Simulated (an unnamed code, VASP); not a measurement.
## C in VASP and in the unnamed code

```xyz
4
Lattice="1.2295 -2.1291 0.0000 1.2295 2.1291 0.0000 0.0000 0.0000 7.3778" Properties=species:S:1:pos:R:3 pbc="T T T"
C     1.0591    1.6039    5.5322
C     1.3999   -0.1844    1.8456
C     1.3999   -1.6039    1.8456
C     1.0591    0.1844    5.5322
```

Change from the starting cell: mode 1 frozen in at -0.170 Å and mode 5 at -0.170 Å (largest displacements).

Alike in both runs: task single point; functional PBEsol; k mesh 18 × 18 × 6; occupations gaussian, width 0.15 eV; no spin polarisation.

|  | VASP | unnamed code |
| --- | --- | --- |
| version | VASP 6.6.1 | unnamed code |
| potentials or method | VASP PAW PBE potentials, release 64 (C) | scalar-relativistic, plane waves, PAW |
| plane-wave cutoff (eV) | 600 | 520 |
| valence electrons in the cell | 16 | 16 |

|  | VASP | unnamed code | unnamed code less VASP |
| --- | --- | --- | --- |
| gap on the k mesh at the Fermi level (eV) | none | none | - |
| least direct gap on the mesh (eV) | 0.00 | 0.00 | 0.000 |
| pressure (GPa) | 0.3 | 0.0 | -0.29 |
| traceless stress, the component that is largest in VASP (GPa) | -0.53 | 0.04 | +0.572 |
| rms of the force components (eV/Å) | 0.004 | 0.004 | 0.0000 |

VASP's potentials were made for PBE, not for PBEsol, and the unnamed code warns of the same on its side. Atom by atom the forces differ by 0.000 eV/Å (rms over components). A gap of «none» marks a metal or a gap that the smearing closes.

A gap of «none» marks a metal or a gap under the smearing width.

How long it took:

- unnamed code: 9.1 s of wall time on 4 threads of an AMD EPYC 7R43 (Zen 3), started by `dft run input.yaml --threads 4 --pin off --max-ram 8192MiB --backend cpu --events-out ev --progress --plain --runs-dir out`.

Each run was timed once on a host shared with other jobs, which can slow it. A run may also have computed things that aren't shown. The unnamed code was a development build.
